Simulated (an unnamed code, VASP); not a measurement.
InP: VASP beside the unnamed code

The input INCAR:

```
SYSTEM = InP
PREC     = Accurate       ! precision mode
ENCUT    = 520            ! plane-wave cutoff, eV
EDIFF    = 1E-6           ! SCF threshold, eV
ISMEAR   = 0              ! smearing method
SIGMA    = 0.05           ! smearing width, eV
LREAL    = .False.        ! projectors in reciprocal space
LASPH    = .True.         ! aspherical terms in the spheres
NELM     = 100            ! most SCF steps
ALGO     = Normal         ! electronic algorithm
ISIF     = 2              ! what is computed and relaxed
LWAVE    = .False.        ! write WAVECAR
LCHARG   = .False.        ! write CHGCAR
GGA      = CA             ! functional
NBANDS   = 16             ! bands
```

File KPOINTS:

```
regular mesh
0
Gamma
  12 12 12
  0 0 0
```

The input POSCAR:

```
InP
1.0
    0.0000000000      2.8225701817      2.9992245051
    2.9992245051      0.0000000000      2.9992245051
    2.9992245051      2.8225701817      0.0000000000
In P
1 1
Direct
    0.0000000000      0.0000000000      0.0000000000
    0.7500000000      0.7500000000      0.7500000000
```

Input for the unnamed code:

```yaml
crystal:
  lattice:
    - [0.0, 2.8225701817, 2.9992245051]
    - [2.9992245051, 0.0, 2.9992245051]
    - [2.9992245051, 2.8225701817, 0.0]
  atoms:
    - { symbol: In, position: [0.0, 0.0, 0.0] }
    - { symbol: P, position: [0.75, 0.75, 0.75] }
basis:
  ecutwfc: 420
kpoints:
  mp_grid: { grid: [12, 12, 12] }
hamiltonian:
  xc: lda
  pseudopotentials: { kind: paw, paw: { folder: soft_1 } }
scf:
  occupations: { method: gaussian, width: 0.05 }
output:
  forces: true
  stress: true
  eigenvalues: true
  write_density: true
  write_potential: true
  elf: true
  volumetric_format: npy
```

Alike in both runs: task single point; functional LDA; k mesh 12 × 12 × 12; occupations gaussian, width 0.05 eV; no spin polarisation.

|  | VASP | unnamed code |
| --- | --- | --- |
| version | VASP 6.6.1 | unnamed code |
| potentials or method | VASP PAW LDA potentials, release 64 (In_d, P), cutoff 520 eV | scalar-relativistic, plane waves, PAW |
| valence electrons in the cell | 18 | 18 |

```csv
,VASP,unnamed code,unnamed code less VASP
gap on the k mesh at the Fermi level (eV),0.28,0.24,-0.031
least direct gap on the mesh (eV),0.28,0.24,-0.031
pressure (GPa),-1.8,-1.8,-0.01
"traceless stress, the component that is largest in VASP (GPa)",1.61,1.61,+0.002
```

LDA's correlation is that of Perdew and Zunger in VASP and of Perdew and Wang (1992) in the unnamed code.

Cost of the runs:

|  | VASP | unnamed code |
| --- | --- | --- |
| wall time | not given | 6.7 s |
| run on | 1 core | 1 thread |
| processor | AMD EPYC 7R13 | Intel Xeon 6975P-C (Granite Rapids) |
| launch command | `mpirun -np 1 vasp_std > vasp.out` | `dft run input.yaml --threads 1 --pin off --max-ram 2048MiB --backend cpu --events-out ev --progress --plain --runs-dir out` |

Each time is that of a single run on a shared host, so it is rough. A run may also have computed things that aren't shown. The unnamed code was a development build.
